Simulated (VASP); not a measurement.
Wanted: the native input for a VASP 6.6.1 run.

```yaml
Task: single point
Functional: PBE
Potentials_or_basis: VASP PAW PBE potentials, release 64 (Ir, B, Ba_sv)
Cutoff: 420 eV
k_mesh: 4 × 4 × 1
Occupations: methfessel-paxton, width 0.15 eV
Spin: no spin polarisation
Dipole_correction: no
Further_INCAR_settings: ALGO = Normal; EDIFF = 1e-06; NBANDS = 45; NELMDL = -8
```

The structure of BaB2Ir2 lies in POSCAR:

```
BaB2Ir2
1.0
    3.9081990000      0.0000000000      0.0000000000
    0.0088890000      3.8247850000      0.0000000000
    0.0000000000      0.0000000000     21.4690960000
Ir B Ba
4 4 2
Direct
    0.9337636536      0.4092499317      0.1014955171
    0.5545569987      0.0490372661      0.3520601892
    0.3942017398      0.8876313309      0.0853350789
    0.0186380058      0.5095021027      0.3571912390
    0.3803424380      0.3957772790      0.0531130887
    0.9871802602      0.9671610300      0.3017154518
    0.9776922481      0.9564780765      0.1435380884
    0.4837268993      0.5026455082      0.4171309309
    0.5659176872      0.4587761142      0.2313555727
    0.0240296667      0.0224187765      0.4855508588
```

These files were run (other wordings do the same):

INCAR

```
SYSTEM = BaB2Ir2
PREC = Accurate
ENCUT = 420
EDIFF = 1E-6
ISMEAR = 1
SIGMA = 0.15
LREAL = .FALSE.
LASPH = .TRUE.
NELM = 120
ALGO = Normal
ISIF = 2
LWAVE = .FALSE.
LCHARG = .TRUE.
GGA = PE
LELF = .TRUE.
LVHAR = .TRUE.
NBANDS = 45
GGA_COMPAT = .FALSE.
NELMDL = -8
```

KPOINTS

```
regular mesh
0
G
  4 4 1
  0 0 0
```

Potentials or basis: VASP PAW PBE potentials, release 64 (Ir, B, Ba_sv).

Command:

```bash
$ cat potpaw_PBE.64/Ir/POTCAR potpaw_PBE.64/B/POTCAR potpaw_PBE.64/Ba_sv/POTCAR > POTCAR
$ mpirun -np 1 vasp_std > vasp.out
```

It gave:

- Largest force: 4.082 eV/Å
- Band gap on the k mesh: zero (bands 34 and 35 overlap by 0.86 eV)

Caveat: the k points lie up to 0.41 Å⁻¹ apart, too coarse for converged energies and pressures of a metal; there is no dipole correction, which matters where the two faces differ; spin-orbit coupling is left out, which moves the levels of the heavy elements.

Wall time 6.7 min on 1 thread of Intel Xeon 8259CL, on a shared host, peak memory 0.37 GiB.
